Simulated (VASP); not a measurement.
# Fe (P6_3/mmc) in VASP: further runs

The runs below take Fe through relaxation of cell and atoms, with PBEsol.

Program: VASP 6.6.1. These are calculated values, not measurements. Logs are shortened: lines on timing, memory, paths and dates and some standing lists are left out, and cuts for length are marked.

## 1. The cell of the first run

Symmetry: P6_3/mmc, No. 194, hexagonal system. The conventional cell has a = 2.798 Å, b = 2.798 Å, c = 4.344 Å, α = 90.00°, β = 90.00°, γ = 120.00°. Within 3.6 Å of Fe (site symmetry -6m2) lie 12 Fe at 2.71 to 2.80 Å.

This isn't the form of Fe at room conditions, which is bcc.

## 2. Relaxation of cell and atoms, PBEsol, collinear spin, ferromagnetic start

Contents of INCAR:

```
SYSTEM = Fe
PREC     = Accurate       ! precision mode
ENCUT    = 600            ! plane-wave cutoff, eV
EDIFF    = 1E-6           ! SCF threshold, eV
ISMEAR   = 0              ! smearing method
SIGMA    = 0.1            ! smearing width, eV
LREAL    = .FALSE.        ! projectors in reciprocal space
LASPH    = .TRUE.         ! aspherical terms in the spheres
NELM     = 150            ! most SCF steps
ALGO     = Normal         ! electronic algorithm
ISIF     = 3              ! what is computed and relaxed
LWAVE    = .FALSE.        ! write WAVECAR
LCHARG   = .FALSE.        ! write CHGCAR
ISPIN    = 2              ! spin polarisation
MAGMOM   = 3.04 3.04      ! initial moments
LORBIT   = 11             ! projections on sites
LMAXMIX  = 4              ! l up to which the mixer works
GGA      = PS             ! functional
IBRION   = 2              ! ionic algorithm
NSW      = 80             ! ionic steps
EDIFFG   = -0.05          ! ionic threshold
```

Contents of KPOINTS:

```
Automatic mesh
0
G
  12 12 6
  0 0 0
```

Contents of POSCAR:

```
Fe
1.0
    2.7975107437      0.0000000000      0.0000000000
   -1.3987553718      2.4227153714      0.0000000000
    0.0000000000      0.0000000000      4.3436141019
Fe
2
Direct
    0.3333333333      0.6666666667      0.2500000000
    0.6666666667      0.3333333333      0.7500000000
```

Potentials or basis: VASP PAW PBE potentials, release 64 (Fe).

Launch:

```
$ cat potpaw_PBE.64/Fe/POTCAR > POTCAR
$ mpirun -np 1 vasp_std > vasp.out
```

OUTCAR:

```text
SYSTEM = Fe
   PREC = Accurate
   ENCUT = 600
   EDIFF = 1E-6
   ISMEAR = 0
   LREAL = .FALSE.
   LASPH = .TRUE.
   NELM = 150
   ISIF = 3
   ISPIN = 2
   LORBIT = 11
   GGA = PS
   IBRION = 2
   NSW = 80
   EDIFFG = -0.05

 ion  position               nearest neighbor table
   1  0.333  0.667  0.250-   2 2.71   2 2.71   2 2.71   2 2.71   2 2.71   2 2.71
   2  0.667  0.333  0.750-   1 2.71   1 2.71   1 2.71   1 2.71   1 2.71   1 2.71

  LATTYP: Found a hexagonal cell.
 ALAT       =     2.7975107437
 C/A-ratio  =     1.5526711065

  Lattice vectors:

 A1 = (   2.7975107437,   0.0000000000,   0.0000000000)
 A2 = (  -1.3987553718,   2.4227153714,   0.0000000000)
 A3 = (   0.0000000000,   0.0000000000,   4.3436141019)

Analysis of symmetry for initial positions (statically):
=====================================================================
 Subroutine PRICEL returns:
 Original cell was already a primitive cell.

 Routine SETGRP: Setting up the symmetry group for a
 hexagonal supercell.

 Subroutine GETGRP returns: Found 24 space group operations
 (whereof 12 operations were pure point group operations)
 out of a pool of 24 trial point group operations.

The static configuration has the point symmetry D_3d.
 The point group associated with its full space group is D_6h.

Analysis of symmetry for dynamics (positions and initial velocities):
=====================================================================
 Subroutine PRICEL returns:
 Original cell was already a primitive cell.

 Routine SETGRP: Setting up the symmetry group for a
 hexagonal supercell.

 Subroutine GETGRP returns: Found 24 space group operations
 (whereof 12 operations were pure point group operations)
 out of a pool of 24 trial point group operations.

The dynamic configuration has the point symmetry D_3d.
 The point group associated with its full space group is D_6h.

Analysis of structural, dynamic, and magnetic symmetry:
=====================================================================
 Subroutine PRICEL returns:
 Original cell was already a primitive cell.

 Routine SETGRP: Setting up the symmetry group for a
 hexagonal supercell.

 Subroutine GETGRP returns: Found 24 space group operations
 (whereof 12 operations were pure point group operations)
 out of a pool of 24 trial point group operations.

The overall configuration has the point symmetry D_3d.
 The point group associated with its full space group is D_6h.

 Subroutine INISYM returns: Found 24 space group operations
 (whereof 12 operations are pure point group operations),
 and found     1 'primitive' translations

----------------------------------------------------------------------------------------

                                     Primitive cell

  volume of cell :      29.4392

  direct lattice vectors                    reciprocal lattice vectors
     2.797510744  0.000000000  0.000000000     0.357460647  0.206380001  0.000000000
    -1.398755372  2.422715371  0.000000000     0.000000000  0.412760001  0.000000000
     0.000000000  0.000000000  4.343614102     0.000000000  0.000000000  0.230223030

  length of vectors
     2.797510744  2.797510744  4.343614102     0.412760001  0.412760001  0.230223030

  position of ions in fractional coordinates (direct lattice)
     0.333333333  0.666666667  0.250000000
     0.666666667  0.333333333  0.750000000

  ion indices of the primitive-cell ions
   primitive index   ion index
                 1           1
                 2           2

----------------------------------------------------------------------------------------

 KPOINTS: Automatic mesh

Automatic generation of k-mesh.
 Grid dimensions read from file:
 generate k-points for:   12   12    6

 Generating k-lattice:

  Cartesian coordinates                     Fractional coordinates (reciprocal lattice)
     0.029788387  0.017198333  0.000000000     0.083333333 -0.000000000  0.000000000
     0.000000000  0.034396667  0.000000000     0.000000000  0.083333333  0.000000000
     0.000000000  0.000000000  0.038370505     0.000000000  0.000000000  0.166666667

  Length of vectors
     0.034396667  0.034396667  0.038370505

  Shift w.r.t. Gamma in fractional coordinates (k-lattice)
     0.000000000  0.000000000  0.000000000

 Subroutine IBZKPT returns following result:
 ===========================================

 Found     76 irreducible k-points:

 Following reciprocal coordinates:
            Coordinates               Weight
  0.000000  0.000000  0.000000      1.000000
  0.083333  0.000000  0.000000      6.000000
  0.166667  0.000000  0.000000      6.000000
  0.250000  0.000000  0.000000      6.000000
  0.333333  0.000000  0.000000      6.000000
  0.416667  0.000000  0.000000      6.000000
[... 16 lines left out ...]
  0.250000  0.000000  0.166667     12.000000
  0.333333  0.000000  0.166667     12.000000
 [... further k-points ...]
   k-points           NKPTS =     76   k-points in BZ     NKDIM =     76   number of bands    NBANDS=     15
   number of dos      NEDOS =    301   number of ions     NIONS =      2
   total plane-waves  NPLWV =  20736
   dimension x,y,z NGX =    24 NGY =   24 NGZ =   36
   dimension x,y,z NGXF=    48 NGYF=   48 NGZF=   72
   ions per type =               2
   NGX,Y,Z   is equivalent  to a cutoff of  14.26, 14.26, 13.78 a.u.
   NGXF,Y,Z  is equivalent  to a cutoff of  28.52, 28.52, 27.56 a.u.
 SYSTEM =  Fe
   PREC   = accura    normal or accurate (medium, high low for compatibility)
   ISTART =      0    job   : 0-new  1-cont  2-samecut
   ICHARG =      2    charge: 1-file 2-atom 10-const
   ISPIN  =      2    spin polarized calculation?
   LNONCOLLINEAR =      F non collinear calculations
   LSORBIT =      F    spin-orbit coupling
   LASPH  =      T    aspherical Exc in radial PAW
   ENCUT  =  600.0 eV  44.10 Ry    6.64 a.u.   5.59  5.59  8.68*2*pi/ulx,y,z
   NELM   =    150;   NELMIN=  2; NELMDL= -5     # of ELM steps
   EDIFF  = 0.1E-05   stopping-criterion for ELM
   LREAL  =      F    real-space projection
   EDIFFG = -.5E-01   stopping-criterion for IOM
   NSW    =     80    number of steps for IOM
   IBRION =      2    ionic relax: 0-MD 1-quasi-New 2-CG
   NFREE  =      1    steps in history (QN), initial steepest desc. (CG)
   ISIF   =      3    stress and relaxation
   ISYM   =      2    0-nonsym 1-usesym 2-fastsym
   POTIM  = 0.5000    time-step for ionic-motion
   TEBEG  =    0.0;   TEEND  =   0.0 temperature during run
   PSTRESS=    0.0 pullay stress
   NELECT =      16.0000    total number of electrons
   NUPDOWN=      -1.0000    fix difference up-down
   EMIN   =  10.00;   EMAX   =-10.00  energy-range for DOS
   EFERMI =   0.00;   METHOD = LEGACY
   ISMEAR =     0;   SIGMA  =   0.10  broadening in eV -4-tet -1-fermi 0-gaus
   EFERMI_NEDOS =   21; number of points for ismear=-14 and -15
   IALGO  =     38    algorithm
   IMIX   =      4    mixing-type and parameters
     AMIX     =   0.40;   BMIX     =  1.00
     AMIX_MAG =   1.60;   BMIX_MAG =  1.00
  volume/ion in A,a.u.               =      14.72        99.33
  Fermi-wavevector in a.u.,A,eV,Ry     =   1.336000  2.524673 24.284974  1.784895
  Thomas-Fermi vector in A             =   2.464660
   LORBIT       =     11    0 simple, 1 ext, 2 COOP (PROOUT), +10 PAW based schemes
   GGA     = PS    functional components
   LHFCALC =     F    Hartree Fock is set to
   AEXX    =    0.0000 exact exchange contribution
   IVDW    =     0    specifies the selected vdW correction
   LEPSILON=     F    determine dielectric tensor
   LRPA    =     F    only Hartree local field effects (RPA)
 conjugate gradient relaxation of ions
 spin polarized calculation
 Gauss-broadening in eV      SIGMA  =   0.10
  energy-cutoff  :      600.00
  volume of cell :       29.44
 maximum number of plane-waves:      1008
 NGX is ok and might be reduce to    24
   NGX = 11   NGY = 11   NGZ = 17

--------------------------------------- Ionic step        1  -------------------------------------------

 number of electron      15.9999998 magnetization       5.5362000

 Free energy of the ion-electron system (eV)
  ---------------------------------------------------
  ext. energy  EPLUGINS =         0.00000000
  ---------------------------------------------------
  free energy    TOTEN  =       -16.61921988 eV

  energy without entropy =      -16.60240614  energy(sigma->0) =      -16.61081301

------------------------ aborting loop because EDIFF is reached ----------------------------------------

  FORCE on cell =-STRESS in cart. coord.  units (eV):
  Direction    XX          YY          ZZ          XY          YZ          ZX
  --------------------------------------------------------------------------------------
  -------------------------------------------------------------------------------------
  Total       -5.3556084     -5.3556084     -4.0169950     -0.0000000     -0.0000000      0.0000000
  in kB     -291.4700969   -291.4700969   -218.6182846     -0.0000000     -0.0000000      0.0000000
  external PRESSURE =    -267.1861595 kB  Pullay stress =       0.0000000 kB
[... 289 lines left out ...]
--------------------------------------- Ionic step        9  -------------------------------------------

 number of electron      16.0000000 magnetization      -0.0000047

 number of electron      16.0000000 magnetization       0.0000041

 Free energy of the ion-electron system (eV)
  ---------------------------------------------------
  ext. energy  EPLUGINS =         0.00000000
  ---------------------------------------------------
  free energy    TOTEN  =       -17.88111467 eV

  energy without entropy =      -17.87105418  energy(sigma->0) =      -17.87608443

 E-fermi :   7.1666     XC(G=0): -14.1839

 val. band max:        7.1587107956   @ k =   0.0833   0.0833   0.3333
 cond. band min:       7.1684465292   @ k =   0.4167   0.1667   0.3333
 fundamental gap:      0.0097357336
 Fermi energy:         7.1666308177

 spin component 1

 k-point     1 :       0.0000    0.0000    0.0000
  band No.  band energies     occupation
      1      -1.9920      1.00000
      2       1.9961      1.00000
      3       5.4351      1.00000
      4       5.4351      1.00000
      5       5.5631      1.00000
      6       5.9293      1.00000
      7       5.9293      1.00000
      8       6.3127      1.00000
      9       6.3127      1.00000
     10       7.6951      0.00000
     11       7.9558      0.00000
     12       7.9558      0.00000
     13      16.3228      0.00000
     14      29.4297      0.00000
     15      34.0860      0.00000
[... 399 lines left out ...]
      1       1.4709      1.00000
      2       2.9226      1.00000
      3       3.4109      1.00000
      4       4.3474      1.00000
      5       5.4845      1.00000
      6       5.5092      1.00000
      7       6.1509      1.00000
      8       7.3903      0.00078
      9       7.4527      0.00003
     10       7.5713      0.00000
     11       8.1998      0.00000
     12      12.9319      0.00000
     13      18.1817      0.00000
     14      19.9837      0.00000
     15      24.4044      0.00000

 [... further k-points ...]

 spin component 2

 k-point     1 :       0.0000    0.0000    0.0000
  band No.  band energies     occupation
      1      -1.9920      1.00000
      2       1.9961      1.00000
      3       5.4351      1.00000
      4       5.4351      1.00000
      5       5.5631      1.00000
      6       5.9293      1.00000
      7       5.9293      1.00000
      8       6.3127      1.00000
      9       6.3127      1.00000
     10       7.6951      0.00000
     11       7.9558      0.00000
     12       7.9558      0.00000
     13      16.3228      0.00000
     14      29.4297      0.00000
     15      33.1997      0.00000
[... 443 lines left out ...]
  FREE ENERGIE OF THE ION-ELECTRON SYSTEM (eV)
  ---------------------------------------------------
  free  energy   TOTEN  =       -17.8811146743 eV

  energy  without entropy=      -17.8710541805  energy(sigma->0) =      -17.87608443

 reached required accuracy - stopping structural energy minimisation

 total charge

# of ion       s       p       d       tot
------------------------------------------
    1        0.558   0.683   6.380   7.621
    2        0.558   0.683   6.380   7.621
--------------------------------------------------
tot          1.117   1.366  12.760  15.243

 magnetization (x)

# of ion       s       p       d       tot
------------------------------------------
    1       -0.000  -0.000  -0.000  -0.000
    2       -0.000  -0.000  -0.000  -0.000
--------------------------------------------------
tot         -0.000  -0.000  -0.000  -0.000
```

Wall time 2.3 min (1 thread of Intel Xeon 6975P-C (Granite Rapids), shared host); peak memory 0.22 GiB.

What came out:

| Property | Result |
| --- | --- |
| Free energy | -17.8811 eV |
| Relaxed volume | 9.80 Å³/atom |
| Relaxed cell | a = 2.426 Å, b = 2.426 Å, c = 3.843 Å, α = 90.00°, β = 90.00°, γ = 120.00° |
| Space group after relaxing (to 0.1 Å) | P6_3/mmc (No. 194) |
| Energy gained by relaxing | 630.9 meV/atom |
| Ionic steps | 9 |
| Pressure after relaxing | 0.0 GPa |
| Band gap on the k mesh | zero (filled and empty bands overlap) |
| Net moment | 0.00 μB per cell |
| Valence electrons inside the program's atomic spheres | Fe 7.62 |

The path:
| step | energy change (eV) | largest force (eV/Å) | pressure (GPa) | volume (Å³) |
| --- | --- | --- | --- | --- |
| 1 | 0.0000 | 0.0000 | -26.72 | 29.44 |
| 2 | -1.2403 | 0.0000 | -8.69 | 20.16 |
| 3 | -1.2338 | 0.0000 | 10.20 | 19.02 |
| 4 | -1.2541 | 0.0000 | -0.95 | 19.65 |
| 5 | -1.2530 | 0.0000 | 1.88 | 19.48 |
| 6 | -1.2571 | 0.0000 | -3.28 | 19.81 |
| 7 | -1.2615 | 0.0000 | -1.36 | 19.67 |
| 8 | -1.2609 | 0.0000 | 1.92 | 19.48 |
| 9 | -1.2619 | 0.0000 | 0.01 | 19.60 |

Final structure:
```
Fe
1.0
     2.42636    0.00000    0.00000
    -1.21318    2.10129    0.00000
     0.00000    0.00000    3.84330
Fe
2
Direct
  0.33333 0.66667 0.25000
  0.66667 0.33333 0.75000
```

Caveat: the volume moved by over 15 % at a fixed basis, so the end points are rough; the PAW data sets were made with another functional, which shifts forces and pressure a little.

## 3. Relaxation of cell and atoms, PBEsol

This run uses another cell than the first one, of 9.81 Å³/atom.

Contents of INCAR:

```
SYSTEM = Fe
ALGO     = Normal         ! electronic algorithm
EDIFF    = 1E-6           ! SCF threshold, eV
EDIFFG   = -0.01          ! ionic threshold
ENCUT    = 600            ! plane-wave cutoff, eV
GGA      = PS             ! functional
IBRION   = 2              ! ionic algorithm
ISIF     = 3              ! what is computed and relaxed
ISMEAR   = 0              ! smearing method
LASPH    = .TRUE.         ! aspherical terms in the spheres
LCHARG   = .FALSE.        ! write CHGCAR
LREAL    = .FALSE.        ! projectors in reciprocal space
LWAVE    = .FALSE.        ! write WAVECAR
NELM     = 60             ! most SCF steps
NSW      = 80             ! ionic steps
PREC     = Accurate       ! precision mode
SIGMA    = 0.1            ! smearing width, eV
```

Contents of KPOINTS:

```
k-points
0
G
  18 18 12
  0 0 0
```

Contents of POSCAR:

```
Fe
1.0
    2.4273101733      0.0000000000      0.0000000000
   -1.2136550867      2.1021122730      0.0000000000
    0.0000000000      0.0000000000      3.8459014436
Fe
2
Direct
    0.3333333333      0.6666666667      0.2500000000
    0.6666666667      0.3333333333      0.7500000000
```

Potentials or basis: VASP PAW PBE potentials, release 64 (Fe).

Launch:

```
$ cat potpaw_PBE.64/Fe/POTCAR > POTCAR
$ mpirun -np 1 vasp_std > vasp.out
```

It took 68 s on 1 thread of AMD EPYC 9R45 (Zen 5), shared host; peak memory 0.17 GiB.

It converged, with:

```
Free energy                           : -17.8751 eV
Relaxed volume                        : 9.80 Å³/atom
Relaxed cell                          : a = 2.428 Å, b = 2.428 Å, c = 3.838 Å, α = 90.00°, β = 90.00°, γ = 120.00°
Space group after relaxing (to 0.1 Å) : P6_3/mmc (No. 194)
Energy gained by relaxing             : 0.1 meV/atom
Ionic steps                           : 4
Pressure after relaxing               : -0.1 GPa
Band gap on the k mesh                : zero (bands 8 and 9 overlap by 2.05 eV)
```

Stress tensor (GPa, compression positive):
```
-0.14  0.00  0.00
 0.00 -0.14  0.00
 0.00  0.00  0.05
```

The path:
```csv
step,energy change (eV),largest force (eV/Å),pressure (GPa),volume (Å³)
1,0.0000,0.0000,-0.51,19.62
2,0.0001,0.0000,0.96,19.53
3,-0.0001,0.0000,0.14,19.58
4,-0.0001,0.0000,-0.08,19.60
```

Final structure:
```xyz
2
Lattice="2.4283 0.0000 0.0000 -1.2142 2.1030 0.0000 0.0000 0.0000 3.8381" Properties=species:S:1:pos:R:3 pbc="T T T"
Fe    0.0000    1.4020    0.9595
Fe    1.2142    0.7010    2.8785
```

Levels at points of the mesh, in eV from the Fermi level:
| k point | band 5 | band 6 | band 7 | band 8 | band 9 | band 10 | band 11 | band 12 |
| --- | --- | --- | --- | --- | --- | --- | --- | --- |
| (0.00, 0.00, 0.00) | -1.61 | -1.25 | -1.25 | -0.89 | -0.89 | 0.54 | 0.77 | 0.77 |
| (0.50, 0.00, 0.00) | -2.07 | -1.60 | -1.12 | 0.88 | 1.12 | 1.16 | 2.82 | 5.05 |
| (0.00, 0.00, 0.50) | -1.87 | -1.87 | -1.87 | -1.87 | 0.35 | 0.35 | 0.35 | 0.35 |
| (0.50, 0.00, 0.50) | -0.68 | -0.68 | 0.12 | 0.12 | 1.03 | 1.03 | 2.58 | 2.58 |

Caveat: the PAW data sets were made with another functional, which shifts forces and pressure a little; the run has no spin polarisation.
